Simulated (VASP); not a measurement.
# CaO (P6_3/mmc) in VASP: settings compared, part 2 of 2

VASP 6.6.1. Earlier steps stand in the parts before.

**3. Single point, PBE0**

File POSCAR:

```
CaO
1.0
    3.9810268624      0.0000000000      0.0000000000
   -1.9905134312      3.4476703960      0.0000000000
    0.0000000000      0.0000000000      4.7701156015
Ca O
2 2
Direct
    0.3333333333      0.6666666667      0.2500000000
    0.6666666667      0.3333333333      0.7500000000
    0.6666666667      0.3333333333      0.2500000000
    0.3333333333      0.6666666667      0.7500000000
```

File INCAR.step1:

```
SYSTEM = CaO
PREC = Accurate
ENCUT = 520
EDIFF = 1E-5
ISMEAR = 0
SIGMA = 0.01
LREAL = .FALSE.
LASPH = .TRUE.
NELM = 60
ALGO = Normal
ISIF = 2
LWAVE = .TRUE.
NBANDS = 24
GGA = PE
KPAR = 4
```

File INCAR.step2:

```
SYSTEM = CaO
PREC = Accurate
ENCUT = 520
EDIFF = 1E-6
ISMEAR = 0
SIGMA = 0.01
LREAL = .FALSE.
LASPH = .TRUE.
NELM = 60
ALGO = Normal
ISIF = 2
LWAVE = .FALSE.
LCHARG = .TRUE.
GGA = PE
LHFCALC = .TRUE.
AEXX = 0.25
PRECFOCK = Normal
LVHAR = .TRUE.
NBANDS = 24
ISTART = 1
KPAR = 4
```

File KPOINTS:

```
Automatic mesh
0
G
  6 6 4
  0 0 0
```

Potentials or basis: VASP PAW PBE potentials, release 64 (Ca_sv, O).

Started as:

```console
$ cat potpaw_PBE.64/Ca_sv/POTCAR potpaw_PBE.64/O/POTCAR > POTCAR
$ cp INCAR.step1 INCAR
$ mpirun -np 4 vasp_std > vasp.out
$ cp INCAR.step2 INCAR
$ mpirun -np 4 vasp_std > vasp.out
```

OUTCAR:

```text
SYSTEM = CaO
   PREC = Accurate
   ENCUT = 520
   EDIFF = 1E-6
   ISMEAR = 0
   LREAL = .FALSE.
   LASPH = .TRUE.
   NELM = 60
   ISIF = 2
   GGA = PE
   LHFCALC = .TRUE.
   AEXX = 0.25
   PRECFOCK = Normal
   ISTART = 1

 ion  position               nearest neighbor table
   1  0.333  0.667  0.250-   3 2.30   3 2.30   3 2.30   4 2.39   4 2.39
   2  0.667  0.333  0.750-   4 2.30   4 2.30   4 2.30   3 2.39   3 2.39
   3  0.667  0.333  0.250-   1 2.30   1 2.30   1 2.30   2 2.39   2 2.39
   4  0.333  0.667  0.750-   2 2.30   2 2.30   2 2.30   1 2.39   1 2.39

  LATTYP: Found a hexagonal cell.
 ALAT       =     3.9810268624
 C/A-ratio  =     1.1982123624

  Lattice vectors:

 A1 = (   3.9810268624,   0.0000000000,   0.0000000000)
 A2 = (  -1.9905134312,   3.4476703960,   0.0000000000)
 A3 = (   0.0000000000,   0.0000000000,   4.7701156015)

Analysis of symmetry for initial positions (statically):
=====================================================================
 Subroutine PRICEL returns:
 Original cell was already a primitive cell.

 Routine SETGRP: Setting up the symmetry group for a
 hexagonal supercell.

 Subroutine GETGRP returns: Found 24 space group operations
 (whereof 12 operations were pure point group operations)
 out of a pool of 24 trial point group operations.

The static configuration has the point symmetry D_3d.
 The point group associated with its full space group is D_6h.

Analysis of symmetry for dynamics (positions and initial velocities):
=====================================================================
 Subroutine PRICEL returns:
 Original cell was already a primitive cell.

 Routine SETGRP: Setting up the symmetry group for a
 hexagonal supercell.

 Subroutine GETGRP returns: Found 24 space group operations
 (whereof 12 operations were pure point group operations)
 out of a pool of 24 trial point group operations.

The dynamic configuration has the point symmetry D_3d.
 The point group associated with its full space group is D_6h.

 Subroutine INISYM returns: Found 24 space group operations
 (whereof 12 operations are pure point group operations),
 and found     1 'primitive' translations

----------------------------------------------------------------------------------------

                                     Primitive cell

  volume of cell :      65.4711

  direct lattice vectors                    reciprocal lattice vectors
     3.981026862  0.000000000  0.000000000     0.251191473  0.145025464  0.000000000
    -1.990513431  3.447670396  0.000000000     0.000000000  0.290050929  0.000000000
     0.000000000  0.000000000  4.770115601     0.000000000  0.000000000  0.209638525

  length of vectors
     3.981026862  3.981026862  4.770115601     0.290050929  0.290050929  0.209638525

  position of ions in fractional coordinates (direct lattice)
     0.333333333  0.666666667  0.250000000
     0.666666667  0.333333333  0.750000000
     0.666666667  0.333333333  0.250000000
     0.333333333  0.666666667  0.750000000

  ion indices of the primitive-cell ions
   primitive index   ion index
                 1           1
                 2           2
[... 34 lines left out ...]
  0.500000  0.000000  0.000000      3.000000
  0.166667  0.166667  0.000000      6.000000
  0.333333  0.166667  0.000000     12.000000
[... 13 lines left out ...]
  0.333333  0.166667  0.500000     12.000000
  0.333333  0.333333  0.500000      2.000000
   k-points           NKPTS =     21   k-points in BZ     NKDIM =    144   number of bands    NBANDS=     24
   number of dos      NEDOS =    301   number of ions     NIONS =      4
   total plane-waves  NPLWV =  32400
   dimension x,y,z NGX =    30 NGY =   30 NGZ =   36
   dimension x,y,z NGXF=    60 NGYF=   60 NGZF=   72
   ions per type =               2   2
   NGX,Y,Z   is equivalent  to a cutoff of  12.53, 12.53, 12.55 a.u.
   NGXF,Y,Z  is equivalent  to a cutoff of  25.06, 25.06, 25.09 a.u.
 SYSTEM =  CaO
   PREC   = accura    normal or accurate (medium, high low for compatibility)
   ISTART =      1    job   : 0-new  1-cont  2-samecut
   ICHARG =      0    charge: 1-file 2-atom 10-const
   ISPIN  =      1    spin polarized calculation?
   LNONCOLLINEAR =      F non collinear calculations
   LSORBIT =      F    spin-orbit coupling
   LASPH  =      T    aspherical Exc in radial PAW
   ENCUT  =  520.0 eV  38.22 Ry    6.18 a.u.   7.40  7.40  8.87*2*pi/ulx,y,z
   NELM   =     60;   NELMIN=  2; NELMDL=  0     # of ELM steps
   EDIFF  = 0.1E-05   stopping-criterion for ELM
   LREAL  =      F    real-space projection
   EDIFFG = 0.1E-04   stopping-criterion for IOM
   NSW    =      0    number of steps for IOM
   IBRION =     -1    ionic relax: 0-MD 1-quasi-New 2-CG
   NFREE  =      0    steps in history (QN), initial steepest desc. (CG)
   ISIF   =      2    stress and relaxation
   ISYM   =      3    0-nonsym 1-usesym 2-fastsym
   POTIM  = 0.5000    time-step for ionic-motion
   TEBEG  =    0.0;   TEEND  =   0.0 temperature during run
   PSTRESS=    0.0 pullay stress
   NELECT =      32.0000    total number of electrons
   NUPDOWN=      -1.0000    fix difference up-down
   EMIN   =  10.00;   EMAX   =-10.00  energy-range for DOS
   EFERMI =   0.00;   METHOD = LEGACY
   ISMEAR =     0;   SIGMA  =   0.01  broadening in eV -4-tet -1-fermi 0-gaus
   EFERMI_NEDOS =   21; number of points for ismear=-14 and -15
   IALGO  =     38    algorithm
   IMIX   =      1    mixing-type and parameters
     AMIX     =   0.40;   BMIX     =  1.00
     AMIX_MAG =   1.60;   BMIX_MAG =  1.00
  volume/ion in A,a.u.               =      16.37       110.46
  Fermi-wavevector in a.u.,A,eV,Ry     =   1.289560  2.436915 22.626014  1.662965
  Thomas-Fermi vector in A             =   2.421445
   LORBIT       =      0    0 simple, 1 ext, 2 COOP (PROOUT), +10 PAW based schemes
   GGA     = PE    functional components
   LHFCALC =     T    Hartree Fock is set to
   PRECFOCK=normal    Normal, Fast or Accurate (Low or Medium for compatibility)
   ENCUT4O =  -1.0   cutoff for four orbital integrals eV
   NKREDX  =     1    reduce k-point grid by
   NKREDY  =     1    reduce k-point grid by
   NKREDZ  =     1    reduce k-point grid by
   AEXX    =    0.2500 exact exchange contribution
   HFSCREEN=    0.0000 screening length (either q_TF or 0.3 A-1)
   HFSCREENC=   0.0000 screening length for correlation (either q_TF or 0.3 A-1)
   ENCUTFOCK=  -1.0 apply spherical cutoff to Coloumb kernel
   IVDW    =     0    specifies the selected vdW correction
   LEPSILON=     F    determine dielectric tensor
   LRPA    =     F    only Hartree local field effects (RPA)
 non-spin polarized calculation
 Gauss-broadening in eV      SIGMA  =   0.01
  energy-cutoff  :      520.00
  volume of cell :       65.47
 maximum number of plane-waves:      1811
 NGX is ok and might be reduce to    30

 number of electron      31.9999988 magnetization

 Free energy of the ion-electron system (eV)
  ---------------------------------------------------
  ext. energy  EPLUGINS =         0.00000000
  ---------------------------------------------------
  free energy    TOTEN  =       -30.58455033 eV

  energy without entropy =      -30.58455033  energy(sigma->0) =      -30.58455033

 E-fermi :   0.0150     XC(G=0):  -7.4055

 val. band max:       -0.0514512422   @ k =   0.0000   0.0000   0.0000
 cond. band min:       5.2151670660   @ k =   0.0000   0.0000   0.0000
 fundamental gap:      5.2666183083
 Fermi energy:         0.0149608143

 k-point     1 :       0.0000    0.0000    0.0000
  band No.  band energies     occupation
      1     -40.2533      2.00000
      2     -40.1126      2.00000
      3     -20.1557      2.00000
      4     -19.8840      2.00000
      5     -19.8840      2.00000
      6     -19.6681      2.00000
[... 556 lines left out ...]
     23      11.5528      0.00000
     24      11.5528      0.00000

------------------------ aborting loop because EDIFF is reached ----------------------------------------

  FORCE on cell =-STRESS in cart. coord.  units (eV):
  Direction    XX          YY          ZZ          XY          YZ          ZX
  --------------------------------------------------------------------------------------
  -------------------------------------------------------------------------------------
  Total        0.2925558      0.2925558      0.2637394     -0.0000000      0.0000000      0.0000000
  in kB        7.1592831      7.1592831      6.4541031     -0.0000000      0.0000000      0.0000000
  external PRESSURE =       6.9242231 kB  Pullay stress =       0.0000000 kB

 VOLUME and BASIS-vectors are now :
 -----------------------------------------------------------------------------
  energy-cutoff  :      520.00
  volume of cell :       65.47
      direct lattice vectors                 reciprocal lattice vectors
     3.981026862  0.000000000  0.000000000     0.251191473  0.145025464  0.000000000
    -1.990513431  3.447670396  0.000000000     0.000000000  0.290050929  0.000000000
     0.000000000  0.000000000  4.770115601     0.000000000  0.000000000  0.209638525

 POSITION                                       TOTAL-FORCE (eV/Angst)
 -----------------------------------------------------------------------------------
     -0.00000      2.29845      1.19253        -0.000000      0.000000      0.000000
      1.99051      1.14922      3.57759         0.000000     -0.000000      0.000000
      1.99051      1.14922      1.19253        -0.000000      0.000000     -0.000000
     -0.00000      2.29845      3.57759         0.000000     -0.000000     -0.000000
 -----------------------------------------------------------------------------------
    total drift:                               -0.000009      0.000002      0.000000

  FREE ENERGIE OF THE ION-ELECTRON SYSTEM (eV)
  ---------------------------------------------------
  free  energy   TOTEN  =       -30.5845503292 eV

  energy  without entropy=      -30.5845503292  energy(sigma->0) =      -30.58455033
```

Wall time 41 min (4 MPI ranks of Intel Xeon Platinum 8488C (Sapphire Rapids), shared host); peak memory 0.22 GiB.

Results:

- Free energy: -30.5846 eV
- Pressure: 0.7 GPa
- Band gap on the k mesh: 5.27 eV

Levels at points of the mesh, in eV from the valence-band top:
| k point | band 14 | band 15 | band 16 | band 17 | band 18 | band 19 |
| --- | --- | --- | --- | --- | --- | --- |
| (0.00, 0.00, 0.00) | -1.21 | -1.21 | 0.00 | 5.27 | 8.89 | 8.89 |
| (0.50, 0.00, 0.00) | -0.93 | -0.63 | -0.40 | 6.99 | 7.73 | 7.88 |
| (0.00, 0.00, 0.50) | -1.37 | -1.37 | -1.37 | 7.20 | 7.20 | 10.74 |
| (0.50, 0.00, 0.50) | -1.13 | -0.81 | -0.81 | 7.72 | 7.72 | 10.18 |

Caveat: the PAW data sets were made with another functional, which shifts forces and pressure a little.

**4. Single point, r2SCAN0**

POSCAR is that of step 3.

File INCAR.step1:

```
SYSTEM = CaO
ALGO = Normal
EDIFF = 1E-5
ENCUT = 520
GGA = PE
ISIF = 2
ISMEAR = 0
KPAR = 4
LASPH = .True.
LREAL = .False.
LWAVE = .True.
NBANDS = 24
NELM = 80
PREC = Accurate
SIGMA = 0.01
```

File INCAR.step2:

```
SYSTEM = CaO
AEXX = 0.25
ALGO = Normal
EDIFF = 1E-6
ENCUT = 520
ISIF = 2
ISMEAR = 0
ISTART = 1
KPAR = 4
LASPH = .True.
LCHARG = .True.
LHFCALC = .True.
LMIXTAU = .True.
LREAL = .False.
LVHAR = .True.
LWAVE = .False.
METAGGA = R2SCAN
NBANDS = 24
NELM = 80
PREC = Accurate
PRECFOCK = Normal
SIGMA = 0.01
```

File KPOINTS:

```
k-points
0
Gamma
  6 6 4
  0 0 0
```

Started as:

```console
$ cat potpaw_PBE.64/Ca_sv/POTCAR potpaw_PBE.64/O/POTCAR > POTCAR
$ cp INCAR.step1 INCAR
$ mpirun -np 4 vasp_std > vasp.out
$ cp INCAR.step2 INCAR
$ mpirun -np 4 vasp_std > vasp.out
```

Run time: 36 min. Hardware: 4 MPI ranks of Intel Xeon Platinum 8488C (Sapphire Rapids), shared host; peak memory 0.23 GiB.

The run converged. Its results:

| Property | Result |
| --- | --- |
| Free energy | -40.5125 eV |
| Pressure | 0.1 GPa |
| Band gap on the k mesh | 5.52 eV |

Stress tensor (GPa, compression positive):
```
 0.23  0.00  0.00
 0.00  0.23  0.00
 0.00  0.00 -0.20
```

Levels at points of the mesh, in eV from the valence-band top:
```csv
k point,band 14,band 15,band 16,band 17,band 18,band 19
"(0.00, 0.00, 0.00)",-1.20,-1.20,0.00,5.52,9.35,9.35
"(0.50, 0.00, 0.00)",-0.92,-0.62,-0.39,7.26,8.07,8.30
"(0.00, 0.00, 0.50)",-1.35,-1.35,-1.35,7.47,7.47,11.22
"(0.50, 0.00, 0.50)",-1.12,-0.80,-0.80,8.00,8.00,10.64
```

Caveat: the PAW data sets were made with another functional, which shifts forces and pressure a little.

**5. Summary**

| level | screening parameter | gap on the mesh (eV) | pressure (GPa) |
| --- | --- | --- | --- |
| HSE06 | 0.2079 1/Å | 4.56 | 0.8 |
| PBE0 | - | 5.27 | 0.7 |
| r2SCAN0 | - | 5.52 | 0.1 |

Alike in all rows: task single point; potentials or basis VASP PAW PBE potentials, release 64 (Ca_sv, O); no spin polarisation; cell as given; k mesh 6 × 6 × 4; cutoff (eV) 520; smearing gaussian 0.01 eV.

On the cell as given the gap runs from 4.56 eV (HSE06) to 5.52 eV (r2SCAN0). The pressure there spans 0.1 GPa (r2SCAN0) to 0.8 GPa (HSE06); a positive pressure means that this level wants a larger cell, a negative one a smaller.

Caveats: the PAW data sets were made with another functional, which shifts forces and pressure a little.

Absolute energies hang on the potentials; compare differences alone.
